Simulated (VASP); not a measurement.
# Ni (P6_3/mmc) in VASP: notebook

Runs on Ni. Level: LDA. Tasks: relaxation of cell and atoms, single point.

Program: VASP 6.6.1. These are calculated values, not measurements. Logs are shortened: lines on timing, memory, paths and dates and some standing lists are left out, and cuts for length are marked.

## 1. The cell of the first run

It takes space group P6_3/mmc (No. 194, hexagonal). The conventional cell has a = 2.492 Å, b = 2.492 Å, c = 4.069 Å, α = 90.00°, β = 90.00°, γ = 120.00°. Ni (site symmetry -6m2) has 12 Ni at 2.49 Å within 3.3 Å.

This isn't the form of Ni at room conditions, which is fcc.

## 2. Relaxation of cell and atoms, LDA

Contents of INCAR:

```
PREC = Accurate
ENCUT = 600
EDIFF = 1E-7
ISMEAR = -1
SIGMA = 0.1
LREAL = False
LASPH = True
NELM = 60
ALGO = Normal
ISIF = 3
LWAVE = False
LCHARG = False
GGA = CA
IBRION = 2
NSW = 80
EDIFFG = -0.01
```

Contents of KPOINTS:

```
regular mesh
0
Gamma
  14 14 8
```

Contents of POSCAR:

```
Ni
1.0
    2.4917559660      0.0000000000      0.0000000000
   -1.2458779830      2.1579239666      0.0000000000
    0.0000000000      0.0000000000      4.0690374925
Ni
2
Direct
    0.3333333333      0.6666666667      0.2500000000
    0.6666666667      0.3333333333      0.7500000000
```

Potentials or basis: VASP PAW LDA potentials, release 64 (Ni).

The run is started by

```bash
$ cat potpaw_LDA.64/Ni/POTCAR > POTCAR
$ mpirun -np 1 vasp_std > vasp.out
```

OUTCAR:

```text
PREC = Accurate
   ENCUT = 600
   EDIFF = 1E-7
   ISMEAR = -1
   LREAL = False
   LASPH = True
   NELM = 60
   ISIF = 3
   GGA = CA
   IBRION = 2
   NSW = 80
   EDIFFG = -0.01

 ion  position               nearest neighbor table
   1  0.333  0.667  0.250-   2 2.49   2 2.49   2 2.49   2 2.49   2 2.49   2 2.49
   2  0.667  0.333  0.750-   1 2.49   1 2.49   1 2.49   1 2.49   1 2.49   1 2.49

  LATTYP: Found a hexagonal cell.
 ALAT       =     2.4917559660
 C/A-ratio  =     1.6330000000

  Lattice vectors:

 A1 = (   2.4917559660,   0.0000000000,   0.0000000000)
 A2 = (  -1.2458779830,   2.1579239666,   0.0000000000)
 A3 = (   0.0000000000,   0.0000000000,   4.0690374925)

Analysis of symmetry for initial positions (statically):
=====================================================================
 Subroutine PRICEL returns:
 Original cell was already a primitive cell.

 Routine SETGRP: Setting up the symmetry group for a
 hexagonal supercell.

 Subroutine GETGRP returns: Found 24 space group operations
 (whereof 12 operations were pure point group operations)
 out of a pool of 24 trial point group operations.

The static configuration has the point symmetry D_3d.
 The point group associated with its full space group is D_6h.

Analysis of symmetry for dynamics (positions and initial velocities):
=====================================================================
 Subroutine PRICEL returns:
 Original cell was already a primitive cell.

 Routine SETGRP: Setting up the symmetry group for a
 hexagonal supercell.

 Subroutine GETGRP returns: Found 24 space group operations
 (whereof 12 operations were pure point group operations)
 out of a pool of 24 trial point group operations.

The dynamic configuration has the point symmetry D_3d.
 The point group associated with its full space group is D_6h.

 Subroutine INISYM returns: Found 24 space group operations
 (whereof 12 operations are pure point group operations),
 and found     1 'primitive' translations

----------------------------------------------------------------------------------------

                                     Primitive cell

  volume of cell :      21.8793

  direct lattice vectors                    reciprocal lattice vectors
     2.491755966  0.000000000  0.000000000     0.401323410  0.231704179  0.000000000
    -1.245877983  2.157923967  0.000000000     0.000000000  0.463408357  0.000000000
     0.000000000  0.000000000  4.069037492     0.000000000  0.000000000  0.245758365

  length of vectors
     2.491755966  2.491755966  4.069037492     0.463408357  0.463408357  0.245758365

  position of ions in fractional coordinates (direct lattice)
     0.333333333  0.666666667  0.250000000
     0.666666667  0.333333333  0.750000000

  ion indices of the primitive-cell ions
   primitive index   ion index
                 1           1
                 2           2

----------------------------------------------------------------------------------------

 KPOINTS: regular mesh

Automatic generation of k-mesh.
 Grid dimensions read from file:
 generate k-points for:   14   14    8

 Generating k-lattice:

  Cartesian coordinates                     Fractional coordinates (reciprocal lattice)
     0.028665958  0.016550298  0.000000000     0.071428571 -0.000000000  0.000000000
     0.000000000  0.033100597  0.000000000     0.000000000  0.071428571  0.000000000
     0.000000000  0.000000000  0.030719796     0.000000000  0.000000000  0.125000000

  Length of vectors
     0.033100597  0.033100597  0.030719796

  Shift w.r.t. Gamma in fractional coordinates (k-lattice)
     0.000000000  0.000000000  0.000000000

 Subroutine IBZKPT returns following result:
 ===========================================

 Found    120 irreducible k-points:

 Following reciprocal coordinates:
            Coordinates               Weight
  0.000000  0.000000  0.000000      1.000000
  0.071429 -0.000000  0.000000      6.000000
  0.142857 -0.000000  0.000000      6.000000
  0.214286 -0.000000  0.000000      6.000000
  0.285714 -0.000000  0.000000      6.000000
  0.357143 -0.000000  0.000000      6.000000
[... 16 lines left out ...]
  0.285714  0.285714  0.000000      6.000000
  0.357143  0.285714  0.000000      6.000000
 [... further k-points ...]
   k-points           NKPTS =    120   k-points in BZ     NKDIM =    120   number of bands    NBANDS=     14
   number of dos      NEDOS =    301   number of ions     NIONS =      2
   total plane-waves  NPLWV =  14400
   dimension x,y,z NGX =    20 NGY =   20 NGZ =   36
   dimension x,y,z NGXF=    40 NGYF=   40 NGZF=   72
   ions per type =               2
   NGX,Y,Z   is equivalent  to a cutoff of  13.34, 13.34, 14.71 a.u.
   NGXF,Y,Z  is equivalent  to a cutoff of  26.69, 26.69, 29.42 a.u.
 SYSTEM =  unknown system
   PREC   = accura    normal or accurate (medium, high low for compatibility)
   ISTART =      0    job   : 0-new  1-cont  2-samecut
   ICHARG =      2    charge: 1-file 2-atom 10-const
   ISPIN  =      1    spin polarized calculation?
   LNONCOLLINEAR =      F non collinear calculations
   LSORBIT =      F    spin-orbit coupling
   LASPH  =      T    aspherical Exc in radial PAW
   ENCUT  =  600.0 eV  44.10 Ry    6.64 a.u.   4.98  4.98  8.13*2*pi/ulx,y,z
   NELM   =     60;   NELMIN=  2; NELMDL= -5     # of ELM steps
   EDIFF  = 0.1E-06   stopping-criterion for ELM
   LREAL  =      F    real-space projection
   EDIFFG = -.1E-01   stopping-criterion for IOM
   NSW    =     80    number of steps for IOM
   IBRION =      2    ionic relax: 0-MD 1-quasi-New 2-CG
   NFREE  =      1    steps in history (QN), initial steepest desc. (CG)
   ISIF   =      3    stress and relaxation
   ISYM   =      2    0-nonsym 1-usesym 2-fastsym
   POTIM  = 0.5000    time-step for ionic-motion
   TEBEG  =    0.0;   TEEND  =   0.0 temperature during run
   PSTRESS=    0.0 pullay stress
   NELECT =      20.0000    total number of electrons
   NUPDOWN=      -1.0000    fix difference up-down
   EMIN   =  10.00;   EMAX   =-10.00  energy-range for DOS
   EFERMI =   0.00;   METHOD = LEGACY
   ISMEAR =    -1;   SIGMA  =   0.10  broadening in eV -4-tet -1-fermi 0-gaus
   EFERMI_NEDOS =   21; number of points for ismear=-14 and -15
   IALGO  =     38    algorithm
   IMIX   =      4    mixing-type and parameters
     AMIX     =   0.40;   BMIX     =  1.00
     AMIX_MAG =   1.60;   BMIX_MAG =  1.00
  volume/ion in A,a.u.               =      10.94        73.82
  Fermi-wavevector in a.u.,A,eV,Ry     =   1.588816  3.002428 34.345698  2.524338
  Thomas-Fermi vector in A             =   2.687762
   LORBIT       =      0    0 simple, 1 ext, 2 COOP (PROOUT), +10 PAW based schemes
   GGA     = CA    functional components
   LHFCALC =     F    Hartree Fock is set to
   AEXX    =    0.0000 exact exchange contribution
   IVDW    =     0    specifies the selected vdW correction
   LEPSILON=     F    determine dielectric tensor
   LRPA    =     F    only Hartree local field effects (RPA)
 conjugate gradient relaxation of ions
 non-spin polarized calculation
  energy-cutoff  :      600.00
  volume of cell :       21.88
 maximum number of plane-waves:       760
 NGX is ok and might be reduce to    20
   NGX =  9   NGY =  9   NGZ = 17

--------------------------------------- Ionic step        1  -------------------------------------------

 number of electron      19.9999997 magnetization

 Free energy of the ion-electron system (eV)
  ---------------------------------------------------
  ext. energy  EPLUGINS =         0.00000000
  ---------------------------------------------------
  free energy    TOTEN  =       -13.02683149 eV

  energy without entropy =      -12.83656029  energy(sigma->0) =      -12.93169589

 E-fermi :   8.8383     XC(G=0): -13.5774

 val. band max:        8.8352219045   @ k =   0.2143   0.1429   0.1250
 cond. band min:       8.8420345530   @ k =   0.5000  -0.0000   0.3750
 fundamental gap:      0.0068126484
 Fermi energy:         8.8383020183

 k-point     1 :       0.0000    0.0000    0.0000
  band No.  band energies     occupation
      1       0.0219      2.00000
      2       4.4009      2.00000
      3       6.9540      2.00000
      4       7.0238      2.00000
      5       7.0238      2.00000
      6       7.3023      2.00000
      7       7.3023      2.00000
      8       7.6925      1.99998
      9       7.6925      1.99998
     10       8.6702      1.68598
     11       8.6702      1.68598
     12       8.7192      1.53400
     13      14.8259      0.00000
     14      31.5556      0.00000
[... 375 lines left out ...]
 k-point    24 :       0.3571    0.2857    0.0000
  band No.  band energies     occupation
      1       5.4449      2.00000
      2       5.5322      2.00000
      3       5.6502      2.00000
      4       5.9157      2.00000
      5       6.7265      2.00000
      6       6.8144      2.00000
      7       7.5555      1.99999
      8       8.4714      1.95026
      9       8.6165      1.80374
     10       8.6557      1.72265
     11      12.8839      0.00000
     12      13.6156      0.00000
     13      15.2913      0.00000
     14      20.7285      0.00000

 [... further k-points ...]
[... 5 lines left out ...]
  --------------------------------------------------------------------------------------
  -------------------------------------------------------------------------------------
  Total       -2.4467135     -2.4467135     -2.2760944      0.0000000      0.0000000      0.0000000
  in kB     -179.1679685   -179.1679685   -166.6738701      0.0000000      0.0000000      0.0000000
  external PRESSURE =    -175.0032690 kB  Pullay stress =       0.0000000 kB
[... 165 lines left out ...]
  energy  without entropy=      -12.9555479242  energy(sigma->0) =      -13.04505429

--------------------------------------- Ionic step        6  -------------------------------------------

 number of electron      20.0000004 magnetization

 Free energy of the ion-electron system (eV)
  ---------------------------------------------------
  ext. energy  EPLUGINS =         0.00000000
  ---------------------------------------------------
  free energy    TOTEN  =       -13.13458157 eV

  energy without entropy =      -12.95571421  energy(sigma->0) =      -13.04514789

 E-fermi :  10.1278     XC(G=0): -14.0957

 val. band max:       10.1248050765   @ k =   0.4286  -0.0000   0.3750
 cond. band min:      10.1280361172   @ k =   0.3571   0.2143   0.2500
 fundamental gap:      0.0032310407
 Fermi energy:        10.1277946741

 k-point     1 :       0.0000    0.0000    0.0000
  band No.  band energies     occupation
      1       0.6915      2.00000
      2       5.1686      2.00000
      3       7.9605      2.00000
      4       8.0675      2.00000
      5       8.0675      2.00000
      6       8.3794      2.00000
      7       8.3794      2.00000
      8       8.8633      1.99999
      9       8.8633      1.99999
     10       9.7657      1.94789
     11       9.9482      1.71527
     12       9.9482      1.71527
     13      16.6472      0.00000
     14      33.6622      0.00000
[... 375 lines left out ...]
 k-point    24 :       0.3571    0.2857    0.0000
  band No.  band energies     occupation
      1       6.2750      2.00000
      2       6.4361      2.00000
      3       6.5371      2.00000
      4       6.8289      2.00000
      5       7.7325      2.00000
      6       7.8265      2.00000
      7       8.6489      2.00000
      8       9.7085      1.97024
      9       9.8780      1.84803
     10       9.9066      1.80267
     11      14.4992      0.00000
     12      15.3909      0.00000
     13      17.1141      0.00000
     14      22.7299      0.00000

 [... further k-points ...]
[... 5 lines left out ...]
  --------------------------------------------------------------------------------------
  -------------------------------------------------------------------------------------
  Total       -0.0005806     -0.0005806     -0.0006289     -0.0000000     -0.0000000      0.0000000
  in kB       -0.0463431     -0.0463431     -0.0501984     -0.0000000     -0.0000000      0.0000000
  external PRESSURE =      -0.0476282 kB  Pullay stress =       0.0000000 kB
[... 17 lines left out ...]
  FREE ENERGIE OF THE ION-ELECTRON SYSTEM (eV)
  ---------------------------------------------------
  free  energy   TOTEN  =       -13.1345815742 eV

  energy  without entropy=      -12.9557142131  energy(sigma->0) =      -13.04514789

 reached required accuracy - stopping structural energy minimisation
```

Wall time 3.6 min (1 thread of Intel Xeon 8259CL, shared host); peak memory 0.17 GiB.

Results:

```yaml
Free_energy: -13.1346 eV
Relaxed_volume: 10.04 Å³/atom
Relaxed_cell: a = 2.416 Å, b = 2.416 Å, c = 3.972 Å, α = 90.00°, β = 90.00°, γ = 120.00°
Space_group_after_relaxing_to_0.1_Å: P6_3/mmc (No. 194)
Energy_gained_by_relaxing: 53.9 meV/atom
Ionic_steps: 6
Pressure_after_relaxing: 0.0 GPa
Band_gap_on_the_k_mesh: zero (bands 10 and 11 overlap by 0.61 eV)
```

The path:
```tsv
step	energy change (eV)	largest force (eV/Å)	pressure (GPa)	volume (Å³)
1	0.0000	0.0000	-17.50	21.88
2	0.0385	0.0000	29.02	18.31
3	-0.1075	0.0000	-0.43	20.11
4	-0.1075	0.0000	0.06	20.07
5	-0.1077	0.0000	0.04	20.07
6	-0.1078	0.0000	0.00	20.07
```

Final structure:
```
Ni
1.0
     2.41556    0.00000    0.00000
    -1.20778    2.09194    0.00000
     0.00000    0.00000    3.97214
Ni
2
Direct
  0.33333 0.66667 0.25000
  0.66667 0.33333 0.75000
```

Levels at points of the mesh, in eV from the Fermi level:
| k point | band 7 | band 8 | band 9 | band 10 | band 11 | band 12 | band 13 | band 14 |
| --- | --- | --- | --- | --- | --- | --- | --- | --- |
| (0.00, 0.00, 0.00) | -1.75 | -1.26 | -1.26 | -0.36 | -0.18 | -0.18 | 6.52 | 23.53 |
| (0.50, 0.00, 0.00) | -1.73 | -0.04 | 0.03 | 0.10 | 1.70 | 3.70 | 10.05 | 10.67 |
| (0.00, 0.00, 0.50) | -2.10 | -2.10 | -0.51 | -0.51 | -0.51 | -0.51 | 15.31 | 15.31 |
| (0.50, 0.00, 0.50) | -0.57 | -0.57 | 0.05 | 0.05 | 1.74 | 1.74 | 7.74 | 7.74 |

Caveat: the run has no spin polarisation.

## 3. Single point, LDA

This run uses another cell than the first one, of 10.04 Å³/atom.

Contents of INCAR:

```
SYSTEM = Ni
PREC = Accurate
ENCUT = 520
EDIFF = 1E-6
ISMEAR = -1
SIGMA = 0.1
LREAL = .FALSE.
LASPH = .TRUE.
NELM = 100
ALGO = Normal
ISIF = 2
LWAVE = .FALSE.
LCHARG = .TRUE.
GGA = CA
LELF = .TRUE.
LVHAR = .TRUE.
NBANDS = 17
```

Contents of KPOINTS:

```
regular mesh
0
G
  24 24 13
  0 0 0
```

Contents of POSCAR:

```
Ni
1.0
    2.4162110961      0.0000000000      0.0000000000
   -1.2081055480      2.0925001901      0.0000000000
    0.0000000000      0.0000000000      3.9731629570
Ni
2
Direct
    0.3333333333      0.6666666667      0.2500000000
    0.6666666667      0.3333333333      0.7500000000
```

Potentials or basis: VASP PAW LDA potentials, release 64 (Ni).

The run is started by

```bash
$ cat potpaw_LDA.64/Ni/POTCAR > POTCAR
$ mpirun -np 1 vasp_std > vasp.out
```

Run time: 3 min. Hardware: 1 thread of Intel Xeon 8259CL, shared host; peak memory 0.23 GiB.

It converged, with:

* Free energy: -13.1331 eV
* Pressure: -0.1 GPa
* Band gap on the k mesh: zero (bands 10 and 11 overlap by 0.56 eV)

Levels at points of the mesh, in eV from the Fermi level:
```tsv
k point	band 7	band 8	band 9	band 10	band 11	band 12	band 13	band 14
(0.00, 0.00, 0.00)	-1.75	-1.26	-1.26	-0.36	-0.18	-0.18	6.51	23.53
(0.50, 0.00, 0.00)	-1.72	-0.04	0.03	0.10	1.70	3.70	10.05	10.66
```

Caveat: the run has no spin polarisation. Spin polarisation is off, so any magnetic state and its effect on volume and gap are missing.
